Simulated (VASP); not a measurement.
Wanted: the native input for a VASP 6.6.1 run.

```
Task                   : single point
Functional             : PBE
Dispersion             : D3(BJ)
Potentials or basis    : VASP PAW PBE potentials, release 64 (Al, As)
Cutoff                 : 400 eV
k mesh                 : 9 × 9 × 1
Occupations            : gaussian, width 0.02 eV
Spin                   : no spin polarisation
Dipole correction      : yes
Further INCAR settings : ALGO = Normal; EDIFF = 1e-06; NBANDS = 11; NELMDL = -8
```

The structure of AlAs lies in POSCAR:

```
AlAs
1.0
    4.0470000000      0.0000000000      0.0000000000
   -2.0235000000      3.5048048091      0.0000000000
    0.0000000000      0.0000000000     28.0000000000
Al As
1 1
Direct
    0.3333333333      0.6666666667      0.5076607143
    0.6666666667      0.3333333333      0.4923392857
```

One way to write it, as run:

INCAR

```
SYSTEM = AlAs
PREC = Accurate
ENCUT = 400
EDIFF = 1E-6
ISMEAR = 0
SIGMA = 0.02
LREAL = .FALSE.
LASPH = .TRUE.
NELM = 120
ALGO = Normal
ISIF = 2
LWAVE = .FALSE.
LCHARG = .TRUE.
LDIPOL = .TRUE.
IDIPOL = 3
DIPOL = 0.5 0.5 0.500
GGA = PE
IVDW = 12
LELF = .TRUE.
LVHAR = .TRUE.
LVACPOTAV = .TRUE.
NBANDS = 11
GGA_COMPAT = .FALSE.
NELMDL = -8
```

KPOINTS

```
regular mesh
0
G
  9 9 1
  0 0 0
```

Potentials or basis: VASP PAW PBE potentials, release 64 (Al, As).

Command:

```console
$ cat potpaw_PBE.64/Al/POTCAR potpaw_PBE.64/As/POTCAR > POTCAR
$ mpirun -np 1 vasp_std > vasp.out
```

Results of the run:

The largest force is 0.027 eV/Å and the band gap on the k mesh is 1.74 eV (least direct gap 2.17 eV). The dispersion energy per atom is -0.131 eV.

Run time: 2.4 min on 1 thread of Intel Xeon 8481C, on a shared host, peak memory 0.39 GiB.
